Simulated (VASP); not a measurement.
A run of VASP 6.6.1 is set up as follows.

File INCAR:

```
SYSTEM = Sn2H5
PREC     = Accurate       ! precision mode
ENCUT    = 520            ! plane-wave cutoff, eV
EDIFF    = 1E-6           ! SCF threshold, eV
ISMEAR   = 0              ! smearing method
SIGMA    = 0.05           ! smearing width, eV
LREAL    = .False.        ! projectors in reciprocal space
LASPH    = .True.         ! aspherical terms in the spheres
NELM     = 60             ! most SCF steps
ALGO     = Normal         ! electronic algorithm
ISIF     = 2              ! what is computed and relaxed
LWAVE    = .False.        ! write WAVECAR
LCHARG   = .True.         ! write CHGCAR
GGA      = PE             ! functional
LELF     = .True.         ! ELF
LVHAR    = .True.       
NBANDS   = 46             ! bands
```

Contents of KPOINTS:

```
Automatic mesh
0
Gamma
  1 1 1
  0 0 0
```

The input POSCAR:

```
Sn2H5
1.0
   15.0000000000      0.0000000000      0.0000000000
    0.0000000000     13.6000000000      0.0000000000
    0.0000000000      0.0000000000     13.9000000000
Sn H
4 10
Direct
    0.4437816636      0.5005504438      0.3852440921
    0.5562201170      0.6172954959      0.4994618946
    0.6658251584      0.5028840198      0.6182646370
    0.3341739052      0.3791254487      0.4971808086
    0.5087987606      0.4279344919      0.3112340582
    0.3790610037      0.5735199974      0.3112252569
    0.4912058556      0.6929437381      0.5705078151
    0.6209396993      0.6929400377      0.4280583621
    0.6014434723      0.4284646809      0.6906591543
    0.7333526386      0.4283131990      0.5495357279
    0.7325835142      0.5743711049      0.6909554565
    0.3985526124      0.3051302792      0.5699932366
    0.2666408861      0.4493600389      0.5701450975
    0.2674207131      0.3048389077      0.4272223433
```

Potentials or basis: VASP PAW PBE potentials, release 64 (Sn_d, H).

Launch:

```console
$ cat potpaw_PBE.64/Sn_d/POTCAR potpaw_PBE.64/H/POTCAR > POTCAR
$ mpirun -np 1 vasp_gam > vasp.out
```

(1) Predict the largest force.

(2) What does it give for the gap between the frontier levels?

Answers

(1) 0.039 eV/Å.

(2) 4.27 eV.

Caveat: spin-orbit coupling is left out, which moves the levels of the heavy elements.

The PBE single point behind this (14 atoms in its input) took 9.4 min of wall time on one MPI rank of Intel Xeon Platinum 8259CL (Skylake/Cascade Lake). The host was shared with other jobs, which can slow a run.
